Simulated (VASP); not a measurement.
# Mo (P6/mmm) in VASP: a series of runs

Mo is run at these levels: PBEsol; tasks: single point.

Program: VASP 6.6.1. These are calculated values, not measurements. Logs are shortened: lines on timing, memory, paths and dates and some standing lists are left out, and cuts for length are marked.

**1. The cell of the first run**

It takes space group P6/mmm (No. 191, hexagonal). The conventional cell has a = 2.742 Å, b = 2.742 Å, c = 12.968 Å, α = 90.00°, β = 90.00°, γ = 120.00°. Mo (site symmetry 6mm) has 7 Mo at 2.49 to 2.74 Å within 3.3 Å. Mo (site symmetry 6mm) has 8 Mo at 2.49 to 2.74 Å within 3.3 Å.

This isn't the form of Mo at room conditions, which is bcc.

**2. Single point, PBEsol (the distance across one plane changed)**

Input file INCAR:

```
  PREC = Accurate
  ENCUT = 520
  EDIFF = 1E-6
  ISMEAR = 0
  SIGMA = 0.15
  LREAL = F
  LASPH = T
  NELM = 60
  ALGO = Fast
  ISIF = 2
  LWAVE = F
  LCHARG = F
  GGA = PS
  NBANDS = 36
```

Input file KPOINTS:

```
Automatic mesh
0
Gamma
  25 25 6
```

Input file POSCAR:

```
Mo
1.0
   -1.3711677094     -2.3749321384      0.0000000000
    1.3711677094     -2.3749321384      0.0000000000
    0.0000000000      0.0000000000     12.9682842839
Mo
4
Direct
    0.0000000000      0.0000000000      0.6725830925
    0.0000000000      0.0000000000      0.0960832989
    0.0000000000      0.0000000000      0.2882498968
    0.0000000000      0.0000000000      0.4804164947
```

Potentials or basis: VASP PAW PBE potentials, release 64 (Mo_sv).

Started as:

```
cat potpaw_PBE.64/Mo_sv/POTCAR > POTCAR
mpirun -np 1 vasp_std > vasp.out
```

OUTCAR:

```text
PREC = Accurate
   ENCUT = 520
   EDIFF = 1E-6
   ISMEAR = 0
   LREAL = F
   LASPH = T
   NELM = 60
   ISIF = 2
   GGA = PS

 ion  position               nearest neighbor table
   1  0.000  0.000  0.673-   4 2.49
   2  0.000  0.000  0.096-   3 2.49
   3  0.000  0.000  0.288-   2 2.49   4 2.49
   4  0.000  0.000  0.480-   1 2.49   3 2.49

  LATTYP: Found a hexagonal cell.
 ALAT       =     2.7423354188
 C/A-ratio  =     4.7289198086

  Lattice vectors:

 A1 = (  -1.3711677094,   2.3749321384,   0.0000000000)
 A2 = (  -1.3711677094,  -2.3749321384,   0.0000000000)
 A3 = (   0.0000000000,   0.0000000000,  12.9682842839)

Analysis of symmetry for initial positions (statically):
=====================================================================
 Subroutine PRICEL returns:
 Original cell was already a primitive cell.

 Routine SETGRP: Setting up the symmetry group for a
 hexagonal supercell.

 Subroutine GETGRP returns: Found 24 space group operations
 (whereof 12 operations were pure point group operations)
 out of a pool of 24 trial point group operations.

The static configuration has the point symmetry C_6v.
 The point group associated with its full space group is D_6h.

Analysis of symmetry for dynamics (positions and initial velocities):
=====================================================================
 Subroutine PRICEL returns:
 Original cell was already a primitive cell.

 Routine SETGRP: Setting up the symmetry group for a
 hexagonal supercell.

 Subroutine GETGRP returns: Found 24 space group operations
 (whereof 12 operations were pure point group operations)
 out of a pool of 24 trial point group operations.

The dynamic configuration has the point symmetry C_6v.
 The point group associated with its full space group is D_6h.

 Subroutine INISYM returns: Found 24 space group operations
 (whereof 12 operations are pure point group operations),
 and found     1 'primitive' translations

----------------------------------------------------------------------------------------

                                     Primitive cell

  volume of cell :      84.4606

  direct lattice vectors                    reciprocal lattice vectors
    -1.371167709 -2.374932138  0.000000000    -0.364652695 -0.210532331  0.000000000
     1.371167709 -2.374932138  0.000000000     0.364652695 -0.210532331  0.000000000
     0.000000000  0.000000000 12.968284284     0.000000000  0.000000000  0.077111203

  length of vectors
     2.742335419  2.742335419 12.968284284     0.421064663  0.421064663  0.077111203

  position of ions in fractional coordinates (direct lattice)
     0.000000000  0.000000000  0.672583092
     0.000000000  0.000000000  0.096083299
     0.000000000  0.000000000  0.288249897
     0.000000000  0.000000000  0.480416495

  ion indices of the primitive-cell ions
   primitive index   ion index
                 1           1
                 2           2
                 3           3
                 4           4

----------------------------------------------------------------------------------------

 KPOINTS: Automatic mesh

Automatic generation of k-mesh.
 Grid dimensions read from file:
 generate k-points for:   25   25    6

 Generating k-lattice:

  Cartesian coordinates                     Fractional coordinates (reciprocal lattice)
    -0.014586108 -0.008421293  0.000000000     0.040000000  0.000000000  0.000000000
     0.014586108 -0.008421293  0.000000000     0.000000000  0.040000000  0.000000000
     0.000000000  0.000000000  0.012851867     0.000000000  0.000000000  0.166666667

  Length of vectors
     0.016842587  0.016842587  0.012851867

  Shift w.r.t. Gamma in fractional coordinates (k-lattice)
     0.000000000  0.000000000  0.000000000

 Subroutine IBZKPT returns following result:
 ===========================================

 Found    260 irreducible k-points:

 Following reciprocal coordinates:
            Coordinates               Weight
  0.000000  0.000000  0.000000      1.000000
  0.040000  0.000000  0.000000      6.000000
  0.080000  0.000000  0.000000      6.000000
  0.120000  0.000000  0.000000      6.000000
  0.160000  0.000000  0.000000      6.000000
  0.200000  0.000000  0.000000      6.000000
[... 16 lines left out ...]
  0.440000  0.040000  0.000000     12.000000
  0.480000  0.040000  0.000000     12.000000
 [... further k-points ...]
   k-points           NKPTS =    260   k-points in BZ     NKDIM =    260   number of bands    NBANDS=     36
   number of dos      NEDOS =    301   number of ions     NIONS =      4
   total plane-waves  NPLWV =  38400
   dimension x,y,z NGX =    20 NGY =   20 NGZ =   96
   dimension x,y,z NGXF=    40 NGYF=   40 NGZF=  192
   ions per type =               4
   NGX,Y,Z   is equivalent  to a cutoff of  12.12, 12.12, 12.31 a.u.
   NGXF,Y,Z  is equivalent  to a cutoff of  24.25, 24.25, 24.61 a.u.
 SYSTEM =  unknown system
   PREC   = accura    normal or accurate (medium, high low for compatibility)
   ISTART =      0    job   : 0-new  1-cont  2-samecut
   ICHARG =      2    charge: 1-file 2-atom 10-const
   ISPIN  =      1    spin polarized calculation?
   LNONCOLLINEAR =      F non collinear calculations
   LSORBIT =      F    spin-orbit coupling
   LASPH  =      T    aspherical Exc in radial PAW
   ENCUT  =  520.0 eV  38.22 Ry    6.18 a.u.   5.10  5.10 24.11*2*pi/ulx,y,z
   NELM   =     60;   NELMIN=  2; NELMDL= -5     # of ELM steps
   EDIFF  = 0.1E-05   stopping-criterion for ELM
   LREAL  =      F    real-space projection
   EDIFFG = 0.1E-04   stopping-criterion for IOM
   NSW    =      0    number of steps for IOM
   IBRION =     -1    ionic relax: 0-MD 1-quasi-New 2-CG
   NFREE  =      0    steps in history (QN), initial steepest desc. (CG)
   ISIF   =      2    stress and relaxation
   ISYM   =      2    0-nonsym 1-usesym 2-fastsym
   POTIM  = 0.5000    time-step for ionic-motion
   TEBEG  =    0.0;   TEEND  =   0.0 temperature during run
   PSTRESS=    0.0 pullay stress
   NELECT =      56.0000    total number of electrons
   NUPDOWN=      -1.0000    fix difference up-down
   EMIN   =  10.00;   EMAX   =-10.00  energy-range for DOS
   EFERMI =   0.00;   METHOD = LEGACY
   ISMEAR =     0;   SIGMA  =   0.15  broadening in eV -4-tet -1-fermi 0-gaus
   EFERMI_NEDOS =   21; number of points for ismear=-14 and -15
   IALGO  =     68    algorithm
   IMIX   =      4    mixing-type and parameters
     AMIX     =   0.40;   BMIX     =  1.00
     AMIX_MAG =   1.60;   BMIX_MAG =  1.00
  volume/ion in A,a.u.               =      21.12       142.49
  Fermi-wavevector in a.u.,A,eV,Ry     =   1.427533  2.697646 27.726628  2.037850
  Thomas-Fermi vector in A             =   2.547692
   LORBIT       =      0    0 simple, 1 ext, 2 COOP (PROOUT), +10 PAW based schemes
   GGA     = PS    functional components
   LHFCALC =     F    Hartree Fock is set to
   AEXX    =    0.0000 exact exchange contribution
   IVDW    =     0    specifies the selected vdW correction
   LEPSILON=     F    determine dielectric tensor
   LRPA    =     F    only Hartree local field effects (RPA)
 non-spin polarized calculation
 RMM-DIIS sequential band-by-band and
 Gauss-broadening in eV      SIGMA  =   0.15
  energy-cutoff  :      520.00
  volume of cell :       84.46
 maximum number of plane-waves:      2294
   NGX = 11   NGY = 11   NGZ = 49

 number of electron      56.0000013 magnetization

 Free energy of the ion-electron system (eV)
  ---------------------------------------------------
  ext. energy  EPLUGINS =         0.00000000
  ---------------------------------------------------
  free energy    TOTEN  =       -41.61267236 eV

  energy without entropy =      -41.54556652  energy(sigma->0) =      -41.57911944

 E-fermi :   7.7809     XC(G=0): -11.2226

 val. band max:        7.7769501463   @ k =   0.4400   0.1200   0.5000
 cond. band min:       7.7830976105   @ k =  -0.4400   0.2000   0.0000
 fundamental gap:      0.0061474641
 Fermi energy:         7.7808557895

 k-point     1 :       0.0000    0.0000    0.0000
  band No.  band energies     occupation
      1     -53.0467      2.00000
      2     -52.9312      2.00000
      3     -52.8158      2.00000
      4     -52.7744      2.00000
      5     -27.9648      2.00000
      6     -27.4020      2.00000
[... 28 lines left out ...]
     35       9.0354      0.00000
     36       9.7052      0.00000

 k-point     2 :       0.0400    0.0000    0.0000
  band No.  band energies     occupation
      1     -53.0433      2.00000
      2     -52.9279      2.00000
      3     -52.8125      2.00000
      4     -52.7711      2.00000
      5     -27.9609      2.00000
      6     -27.3986      2.00000
[... 28 lines left out ...]
     35       9.1654      0.00000
     36       9.7461      0.00000

 k-point     3 :       0.0800    0.0000    0.0000
  band No.  band energies     occupation
      1     -53.0333      2.00000
      2     -52.9180      2.00000
      3     -52.8029      2.00000
      4     -52.7616      2.00000
      5     -27.9495      2.00000
      6     -27.3885      2.00000
[... 28 lines left out ...]
     35       9.6328      0.00000
     36       9.7736      0.00000
[... 742 lines left out ...]
 k-point    23 :       0.4400    0.0400    0.0000
  band No.  band energies     occupation
      1     -52.8386      2.00000
      2     -52.7269      2.00000
      3     -52.6153      2.00000
      4     -52.5757      2.00000
      5     -27.7273      2.00000
      6     -27.6572      2.00000
[... 28 lines left out ...]
     35      11.4836      0.00000
     36      11.9585      0.00000

 k-point    24 :       0.4800    0.0400    0.0000
  band No.  band energies     occupation
      1     -52.8282      2.00000
      2     -52.7167      2.00000
      3     -52.6053      2.00000
      4     -52.5659      2.00000
      5     -27.7157      2.00000
      6     -27.7149      2.00000
[... 28 lines left out ...]
     35      12.0601      0.00000
     36      12.3500      0.00000

 [... further k-points ...]

------------------------ aborting loop because EDIFF is reached ----------------------------------------

  FORCE on cell =-STRESS in cart. coord.  units (eV):
  Direction    XX          YY          ZZ          XY          YZ          ZX
  --------------------------------------------------------------------------------------
  -------------------------------------------------------------------------------------
  Total       -2.2344204     -2.2344204     -1.0829799      0.0000000     -0.0000000     -0.0000000
  in kB      -42.3858761    -42.3858761    -20.5436061      0.0000000     -0.0000000     -0.0000000
  external PRESSURE =     -35.1051194 kB  Pullay stress =       0.0000000 kB

 VOLUME and BASIS-vectors are now :
 -----------------------------------------------------------------------------
  energy-cutoff  :      520.00
  volume of cell :       84.46
      direct lattice vectors                 reciprocal lattice vectors
    -1.371167709 -2.374932138  0.000000000    -0.364652695 -0.210532331  0.000000000
     1.371167709 -2.374932138  0.000000000     0.364652695 -0.210532331  0.000000000
     0.000000000  0.000000000 12.968284284     0.000000000  0.000000000  0.077111203

 POSITION                                       TOTAL-FORCE (eV/Angst)
 -----------------------------------------------------------------------------------
      0.00000      0.00000      8.72225        -0.000000     -0.000000     -0.195590
      0.00000      0.00000      1.24604         0.000000     -0.000000      0.195590
      0.00000      0.00000      3.73811        -0.000000      0.000000     -0.580927
      0.00000      0.00000      6.23018        -0.000000      0.000000      0.580927
 -----------------------------------------------------------------------------------
    total drift:                                0.000000     -0.000000      0.000174

  FREE ENERGIE OF THE ION-ELECTRON SYSTEM (eV)
  ---------------------------------------------------
  free  energy   TOTEN  =       -41.6126723569 eV

  energy  without entropy=      -41.5455665204  energy(sigma->0) =      -41.57911944
```

It took 6.4 min on 1 thread of Intel Xeon 6975P-C (Granite Rapids), shared host; peak memory 0.6 GiB.

What came out:

```
Free energy            : -41.6127 eV
Pressure               : -3.5 GPa
Largest force          : 0.581 eV/Å
Band gap on the k mesh : zero (bands 28 and 29 overlap by 1.37 eV)
```

Forces on the atoms (eV/Å):
```
Mo   0.000  0.000 -0.196
Mo   0.000  0.000  0.196
Mo   0.000  0.000 -0.581
Mo   0.000  0.000  0.581
```

Stress tensor (GPa, compression positive):
```
-4.24  0.00  0.00
 0.00 -4.24  0.00
 0.00  0.00 -2.05
```

Levels at points of the mesh, in eV from the Fermi level:
| k point | band 25 | band 26 | band 27 | band 28 | band 29 | band 30 | band 31 | band 32 |
| --- | --- | --- | --- | --- | --- | --- | --- | --- |
| (0.00, 0.00, 0.00) | -0.82 | -0.49 | -0.49 | -0.16 | -0.16 | 0.01 | 0.01 | 0.34 |
| (0.00, 0.00, 0.50) | -0.55 | -0.49 | -0.49 | -0.16 | -0.16 | 0.00 | 0.00 | 0.09 |

Caveat: the cell differs from its parent crystal (the distance across one plane changed); the cell stands under tension; the PAW data sets were made with another functional, which shifts forces and pressure a little.

**3. Single point, PBEsol (the distance across one plane changed)**

Input file INCAR:

```
  ALGO = Fast
  EDIFF = 1E-7
  ENCUT = 520
  GGA = PS
  ISIF = 2
  ISMEAR = 0
  LASPH = True
  LCHARG = True
  LELF = True
  LREAL = False
  LVHAR = True
  LWAVE = False
  NBANDS = 36
  NELM = 60
  PREC = Accurate
  SIGMA = 0.15
```

Input file KPOINTS:

```
k-points
0
Gamma
  25 25 6
```

Input file POSCAR:

```
Mo
1.0
   -1.3711677094     -2.3749321384      0.0000000000
    1.3711677094     -2.3749321384      0.0000000000
    0.0000000000      0.0000000000     14.4682842839
Mo
4
Direct
    0.0000000000      0.0000000000      0.6028530113
    0.0000000000      0.0000000000      0.0861218588
    0.0000000000      0.0000000000      0.2583655763
    0.0000000000      0.0000000000      0.4306092938
```

Potentials or basis: VASP PAW PBE potentials, release 64 (Mo_sv).

Started as:

```
cat potpaw_PBE.64/Mo_sv/POTCAR > POTCAR
mpirun -np 1 vasp_std > vasp.out
```

Run time: 9.3 min. Hardware: 1 thread of Intel Xeon 6975P-C (Granite Rapids), shared host; peak memory 0.66 GiB.

Results (log left out):

```
Free energy            : -41.5742 eV
Pressure               : -3.0 GPa
Largest force          : 0.581 eV/Å
Band gap on the k mesh : zero (bands 28 and 29 overlap by 1.32 eV)
```

Forces in eV/Å, atoms in the order of the input:
```
Mo   0.000  0.000 -0.262
Mo   0.000  0.000  0.262
Mo   0.000  0.000 -0.581
Mo   0.000  0.000  0.581
```

Stress tensor (GPa, compression positive):
```
-4.04  0.00  0.00
 0.00 -4.04  0.00
 0.00  0.00 -0.98
```

Levels at points of the mesh, in eV from the Fermi level:
```
           k point  band 25  band 26  band 27  band 28  band 29  band 30  band 31  band 32
(0.00, 0.00, 0.00)    -0.68    -0.48    -0.48    -0.14    -0.14     0.01     0.01     0.61
(0.00, 0.00, 0.50)    -0.63    -0.48    -0.48    -0.14    -0.14     0.01     0.01     0.50
```

Caveat: the cell differs from its parent crystal (the distance across one plane changed); the cell stands under tension; the PAW data sets were made with another functional, which shifts forces and pressure a little.

[end of part 1 of 2]
